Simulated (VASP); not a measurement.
# Ga2AsP (P-4m2) in VASP: further runs, part 2 of 2

VASP 6.6.1.

## 4. Single point, PBE (uniaxial z strain -5.8%)

INCAR

```
SYSTEM = Ga2AsP
PREC     = Accurate       ! precision mode
ENCUT    = 520            ! plane-wave cutoff, eV
EDIFF    = 1E-6           ! SCF threshold, eV
ISMEAR   = -1             ! smearing method
SIGMA    = 0.02           ! smearing width, eV
LREAL    = .FALSE.        ! projectors in reciprocal space
LASPH    = .TRUE.         ! aspherical terms in the spheres
NELM     = 100            ! most SCF steps
ALGO     = Normal         ! electronic algorithm
ISIF     = 2              ! what is computed and relaxed
LWAVE    = .FALSE.        ! write WAVECAR
LCHARG   = .FALSE.        ! write CHGCAR
GGA      = PE             ! functional
NBANDS   = 26             ! bands
```

KPOINTS

```
regular mesh
0
G
  6 6 6
  0 0 0
```

POSCAR

```
Ga2AsP
1.0
    3.9313280010      0.0000000000      0.0000000000
    0.0000000000      3.9313280010      0.0000000000
    0.0000000000      0.0000000000      5.2299862861
P Ga As
1 2 1
Direct
    0.0000000000      0.0000000000      0.0000000000
    0.0000000000      0.5000000000      0.7591120011
    0.5000000000      0.0000000000      0.2408879989
    0.5000000000      0.5000000000      0.5000000000
```

Potentials or basis: VASP PAW PBE potentials, release 64 (P, Ga_d, As).

Command:

```console
$ cat potpaw_PBE.64/P/POTCAR potpaw_PBE.64/Ga_d/POTCAR potpaw_PBE.64/As/POTCAR > POTCAR
$ mpirun -np 1 vasp_std > vasp.out
```

OUTCAR:

```text
SYSTEM = Ga2AsP
   PREC = Accurate
   ENCUT = 520
   EDIFF = 1E-6
   ISMEAR = -1
   LREAL = .FALSE.
   LASPH = .TRUE.
   NELM = 100
   ISIF = 2
   GGA = PE

 ion  position               nearest neighbor table
   1  0.000  0.000  0.000-   2 2.33   3 2.33   2 2.33   3 2.33
   2  0.000  0.500  0.759-   1 2.33   1 2.33   4 2.39   4 2.39
   3  0.500  0.000  0.241-   1 2.33   1 2.33   4 2.39   4 2.39
   4  0.500  0.500  0.500-   2 2.39   3 2.39   3 2.39   2 2.39

  LATTYP: Found a simple tetragonal cell.
 ALAT       =     3.9313280010
 C/A-ratio  =     1.3303357758

  Lattice vectors:

 A1 = (   3.9313280010,   0.0000000000,   0.0000000000)
 A2 = (   0.0000000000,   3.9313280010,   0.0000000000)
 A3 = (   0.0000000000,   0.0000000000,   5.2299862861)

Analysis of symmetry for initial positions (statically):
=====================================================================
 Subroutine PRICEL returns:
 Original cell was already a primitive cell.

 Routine SETGRP: Setting up the symmetry group for a
 simple tetragonal supercell.

 Subroutine GETGRP returns: Found  8 space group operations
 (whereof  8 operations were pure point group operations)
 out of a pool of 16 trial point group operations.

The static configuration has the point symmetry D_2d.

Analysis of symmetry for dynamics (positions and initial velocities):
=====================================================================
 Subroutine PRICEL returns:
 Original cell was already a primitive cell.

 Routine SETGRP: Setting up the symmetry group for a
 simple tetragonal supercell.

 Subroutine GETGRP returns: Found  8 space group operations
 (whereof  8 operations were pure point group operations)
 out of a pool of 16 trial point group operations.
[... 118 lines left out ...]
   EMIN   =  10.00;   EMAX   =-10.00  energy-range for DOS
   EFERMI =   0.00;   METHOD = LEGACY
   ISMEAR =    -1;   SIGMA  =   0.02  broadening in eV -4-tet -1-fermi 0-gaus
   EFERMI_NEDOS =   21; number of points for ismear=-14 and -15
   IALGO  =     38    algorithm
   IMIX   =      4    mixing-type and parameters
     AMIX     =   0.40;   BMIX     =  1.00
     AMIX_MAG =   1.60;   BMIX_MAG =  1.00
  volume/ion in A,a.u.               =      20.21       136.37
  Fermi-wavevector in a.u.,A,eV,Ry     =   1.250209  2.362552 21.266213  1.563023
  Thomas-Fermi vector in A             =   2.384214
   LORBIT       =      0    0 simple, 1 ext, 2 COOP (PROOUT), +10 PAW based schemes
   GGA     = PE    functional components
   LHFCALC =     F    Hartree Fock is set to
   AEXX    =    0.0000 exact exchange contribution
   IVDW    =     0    specifies the selected vdW correction
   LEPSILON=     F    determine dielectric tensor
   LRPA    =     F    only Hartree local field effects (RPA)
 non-spin polarized calculation
  energy-cutoff  :      520.00
  volume of cell :       80.83
 maximum number of plane-waves:      2208
 NGX is ok and might be reduce to    30
   NGX = 15   NGY = 15   NGZ = 19

 number of electron      35.9999979 magnetization

 Free energy of the ion-electron system (eV)
  ---------------------------------------------------
  ext. energy  EPLUGINS =         0.00000000
  ---------------------------------------------------
  free energy    TOTEN  =       -17.12318148 eV

  energy without entropy =      -17.12318148  energy(sigma->0) =      -17.12318148

 E-fermi :   5.4730     XC(G=0):  -9.9754

 val. band max:        5.0629650330   @ k =   0.0000   0.0000   0.0000
 cond. band min:       5.8703150845   @ k =   0.0000   0.0000   0.1667
 fundamental gap:      0.8073500515
 Fermi energy:         5.4729803468

 k-point     1 :       0.0000    0.0000    0.0000
  band No.  band energies     occupation
      1     -10.0846      2.00000
      2      -9.9517      2.00000
      3      -9.9517      2.00000
      4      -9.9343      2.00000
      5      -9.8914      2.00000
      6      -9.8794      2.00000
[... 685 lines left out ...]
     25      13.2000      0.00000
     26      13.4794      0.00000

 [... further k-points ...]

------------------------ aborting loop because EDIFF is reached ----------------------------------------

  FORCE on cell =-STRESS in cart. coord.  units (eV):
  Direction    XX          YY          ZZ          XY          YZ          ZX
  --------------------------------------------------------------------------------------
  -------------------------------------------------------------------------------------
  Total        3.5329449      3.5329449      5.2582887      0.0000000      0.0000000      0.0000000
  in kB       70.0274537     70.0274537    104.2259586      0.0000000      0.0000000      0.0000000
  external PRESSURE =      81.4269553 kB  Pullay stress =       0.0000000 kB

 VOLUME and BASIS-vectors are now :
 -----------------------------------------------------------------------------
  energy-cutoff  :      520.00
  volume of cell :       80.83
      direct lattice vectors                 reciprocal lattice vectors
     3.931328001  0.000000000  0.000000000     0.254366972  0.000000000  0.000000000
     0.000000000  3.931328001  0.000000000     0.000000000  0.254366972  0.000000000
     0.000000000  0.000000000  5.229986286     0.000000000  0.000000000  0.191205090

 POSITION                                       TOTAL-FORCE (eV/Angst)
 -----------------------------------------------------------------------------------
      0.00000      0.00000      0.00000        -0.000000     -0.000000      0.000000
      0.00000      1.96566      3.97015        -0.000000     -0.000000      0.078046
      1.96566      0.00000      1.25984         0.000000     -0.000000     -0.078046
      1.96566      1.96566      2.61499        -0.000000      0.000000      0.000000
 -----------------------------------------------------------------------------------
    total drift:                                0.000000      0.000000     -0.000000

  FREE ENERGIE OF THE ION-ELECTRON SYSTEM (eV)
  ---------------------------------------------------
  free  energy   TOTEN  =       -17.1231814842 eV

  energy  without entropy=      -17.1231814842  energy(sigma->0) =      -17.12318148
```

OSZICAR:

```text
N       E                     dE             d eps       ncg     rms          rms(c)
DAV:   1     0.242958178468E+03    0.24296E+03   -0.17018E+04  2096   0.204E+03
DAV:   2     0.104285133562E+02   -0.23253E+03   -0.22344E+03  2264   0.446E+02
DAV:   3    -0.167421294801E+02   -0.27171E+02   -0.26858E+02  2632   0.122E+02
DAV:   4    -0.175659469334E+02   -0.82382E+00   -0.82160E+00  2412   0.220E+01
DAV:   5    -0.175855973436E+02   -0.19650E-01   -0.19628E-01  2682   0.319E+00    0.544E+00
DAV:   6    -0.171715356523E+02    0.41406E+00   -0.67062E-01  2950   0.121E+01    0.326E+00
DAV:   7    -0.171216750505E+02    0.49861E-01   -0.34112E-01  2480   0.320E+00    0.134E+00
DAV:   8    -0.171232443947E+02   -0.15693E-02   -0.57922E-02  2556   0.305E+00    0.215E-01
DAV:   9    -0.171229132740E+02    0.33112E-03   -0.85999E-03  2626   0.161E+00    0.683E-02
DAV:  10    -0.171230550064E+02   -0.14173E-03   -0.11646E-03  2470   0.321E-01    0.382E-02
DAV:  11    -0.171231773385E+02   -0.12233E-03   -0.20078E-04  2592   0.806E-02    0.224E-02
DAV:  12    -0.171231779903E+02   -0.65177E-06   -0.13303E-05  2276   0.303E-02    0.944E-03
DAV:  13    -0.171231813544E+02   -0.33641E-05   -0.73541E-06  1964   0.154E-02    0.292E-03
DAV:  14    -0.171231814842E+02   -0.12986E-06   -0.29080E-07  1350   0.673E-03
   1 F= -.17123181E+02 E0= -.17123181E+02  d E =-.232145E-10
```

stdout:

```text
POSCAR found type information on POSCAR P GaAs
 POSCAR found :  3 types and       4 ions
 scaLAPACK will be used
 LDA part: xc-table for (Slater+PW92), standard interpolation
 POSCAR, INCAR and KPOINTS ok, starting setup
 FFT: planning ... GRIDC
 FFT: planning ... GRID_SOFT
 FFT: planning ... GRID
 WAVECAR not read
 entering main loop
```

It took 36 s on 1 thread of AMD EPYC 9R45 (Zen 5), shared host; peak memory 0.2 GiB.

What came out:

```
Free energy            : -17.1232 eV
Pressure               : 8.1 GPa
Largest force          : 0.078 eV/Å
Band gap on the k mesh : 0.81 eV (least direct gap 0.93 eV)
```

Forces in eV/Å, atoms in the order of the input:
```
P    0.000  0.000  0.000
Ga   0.000  0.000  0.078
Ga   0.000  0.000 -0.078
As   0.000  0.000  0.000
```

Levels at points of the mesh, in eV from the valence-band top:
```csv
k point,band 14,band 15,band 16,band 17,band 18,band 19,band 20,band 21,band 22,band 23
"(0.00, 0.00, 0.00)",-3.40,-3.40,-0.29,-0.29,0.00,0.93,1.04,1.42,3.59,3.67
"(0.50, 0.00, 0.00)",-5.69,-3.63,-3.59,-2.07,-1.53,2.24,2.79,5.57,5.61,5.64
"(0.50, 0.50, 0.00)",-7.40,-3.08,-2.90,-2.90,-2.83,1.12,1.65,1.69,1.69,9.83
"(0.00, 0.00, 0.50)",-3.82,-2.50,-2.50,-1.98,-1.98,1.26,1.67,3.43,3.60,6.56
"(0.50, 0.00, 0.50)",-7.05,-1.97,-1.37,-1.20,-1.15,1.17,1.24,4.14,4.31,4.63
"(0.50, 0.50, 0.50)",-7.14,-4.03,-4.03,-3.89,-3.88,4.93,4.96,5.24,5.24,6.36
```

Caveat: the cell differs from its parent crystal (uniaxial z strain -5.8%); the cell stands under pressure. A k mesh can miss the band edges.

## 5. Overview

| level | cell | k mesh | smearing | grid for exact exchange (PRECFOCK) | share of exact exchange | screening parameter | gap on the mesh (eV) | pressure (GPa) | largest force (eV/Å) |
| --- | --- | --- | --- | --- | --- | --- | --- | --- | --- |
| r2SCAN | a = 3.727, b = 3.727, c = 5.792 Å, 4 atoms | 6 × 6 × 6 | gaussian 0.01 eV | - | - | - | 0.95 | 5.8 | 0.02 |
| HSE06 | a = 3.727, b = 3.727, c = 5.792 Å, 4 atoms | 4 × 4 × 4 | gaussian 0.01 eV | Normal | 0.25 | 0.2079 1/Å | 1.31 | 6.5 | 0.01 |
| PBE | a = 3.931, b = 3.931, c = 5.230 Å, 4 atoms | 6 × 6 × 6 | fermi-dirac 0.02 eV | - | - | - | 0.81 | 8.1 | 0.08 |

Alike in all rows: task single point; potentials or basis VASP PAW PBE potentials, release 64 (P, Ga_d, As); no spin polarisation; cutoff (eV) 520.

Caveats: some runs use coarse meshes; the cell stands under pressure (at least some runs); the PAW data sets were made with another functional, which shifts forces and pressure a little (at least some runs).

Absolute energies hang on the potentials; compare differences alone.
